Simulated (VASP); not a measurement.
## Li2S: single point with PBE+D3(BJ)

Crystal: Li2S.

```
Li S
1.0
     0.00000    5.70800    5.70800
     5.70800    0.00000    5.70800
     5.70800    5.70800    0.00000
Li S
16 8
Direct
  0.12698 0.09653 0.09366
  0.31309 0.41386 0.35049
  0.11388 0.10673 0.61296
  0.33231 0.40587 0.84841
  0.11427 0.60730 0.10618
  0.35248 0.88584 0.34176
  0.11944 0.60577 0.60011
  0.32306 0.90511 0.84186
  0.58413 0.13474 0.13553
  0.82745 0.39534 0.38917
  0.59826 0.09561 0.65411
  0.81746 0.42743 0.88692
  0.60700 0.62210 0.14384
  0.84254 0.90470 0.38090
  0.56586 0.63606 0.64239
  0.86030 0.86445 0.86633
  0.96497 0.99941 0.02073
  0.98998 0.98576 0.51619
  0.97137 0.47574 0.00131
  0.96432 0.55684 0.47341
  0.47430 0.00617 0.99625
  0.46375 0.02863 0.51423
  0.48026 0.52773 0.98642
  0.48387 0.45526 0.51465
```

| Quantity | Value |
| --- | --- |
| Program | VASP 6.6.1 |
| Task | single point |
| Functional | PBE |
| Dispersion | D3(BJ) |
| Potentials or basis | VASP PAW PBE potentials, release 64 (Li_sv, S) |
| Cutoff | 650 eV |
| k mesh | 2 × 2 × 2 |
| Occupations | fermi-dirac, width 0.05 eV |
| Spin | no spin polarisation |
| Dipole correction | no |
| Further INCAR settings | ALGO = Normal; EDIFF = 1e-06; NBANDS = 66 |

```
Pressure                   : -1.2 GPa
Largest force              : 1.597 eV/Å
Band gap on the k mesh     : 2.85 eV
Dispersion energy per atom : -0.261 eV
```

Forces in eV/Å, atoms in the order of the input:
```
Li   0.880  0.045  0.161
Li  -0.213  0.681  0.110
Li   0.737 -0.081  0.115
Li   0.020  0.668 -0.444
Li   0.615 -0.276  0.045
Li   0.433  0.401 -0.325
Li   0.674  0.215  0.195
Li   0.428  0.911 -0.486
Li  -0.169  0.031  0.301
Li  -0.460  0.451  0.164
Li  -0.020 -0.037  0.574
Li  -1.320 -0.332 -0.303
Li  -0.068 -0.337 -0.097
Li  -0.094 -0.148 -0.025
Li  -0.405 -0.151  0.616
Li   0.308  0.263 -0.117
S   -0.765 -0.939 -0.114
S   -0.306 -0.506  0.107
S    0.884  0.798  1.064
S   -0.703 -0.043 -1.394
S    0.008  0.539 -0.025
S   -1.261 -0.930 -0.083
S    0.248 -0.376 -1.009
S    0.549 -0.849  0.971
```

Stress tensor (GPa, compression positive):
```
-1.33  1.06 -0.50
 1.06 -0.86  0.53
-0.50  0.53 -1.43
```

Levels at points of the mesh, in eV from the valence-band top:
| k point | band 45 | band 46 | band 47 | band 48 | band 49 | band 50 | band 51 | band 52 |
| --- | --- | --- | --- | --- | --- | --- | --- | --- |
| (0.00, 0.00, 0.00) | -0.60 | -0.54 | -0.33 | 0.00 | 2.85 | 2.97 | 3.12 | 3.69 |
| (0.50, 0.00, 0.00) | -0.94 | -0.63 | -0.46 | -0.13 | 4.00 | 4.16 | 4.21 | 4.55 |
| (0.00, 0.50, 0.00) | -0.78 | -0.74 | -0.60 | -0.46 | 4.02 | 4.27 | 4.36 | 4.48 |
| (0.00, 0.00, 0.50) | -0.81 | -0.75 | -0.42 | -0.31 | 3.91 | 4.15 | 4.43 | 4.58 |
| (0.50, 0.50, 0.50) | -0.82 | -0.69 | -0.53 | -0.16 | 4.13 | 4.20 | 4.36 | 4.44 |
| (0.50, 0.50, 0.00) | -0.95 | -0.82 | -0.70 | -0.50 | 4.18 | 4.27 | 4.73 | 4.94 |
| (0.00, 0.50, 0.50) | -0.99 | -0.87 | -0.74 | -0.34 | 4.19 | 4.34 | 4.63 | 4.97 |
| (0.50, 0.00, 0.50) | -0.95 | -0.84 | -0.74 | -0.51 | 4.11 | 4.23 | 4.73 | 4.86 |

Run time: 8.8 min on 1 thread of Intel(R) Xeon(R) Platinum 8259CL CPU @ 2.50GHz (Skylake/Cascade Lake), with other jobs on the host, peak memory 0.73 GiB.

Caveat: the k points lie up to 0.48 Å⁻¹ apart; forces of over 1 eV/Å act on the atoms, so gaps and moduli don't describe the material at rest.
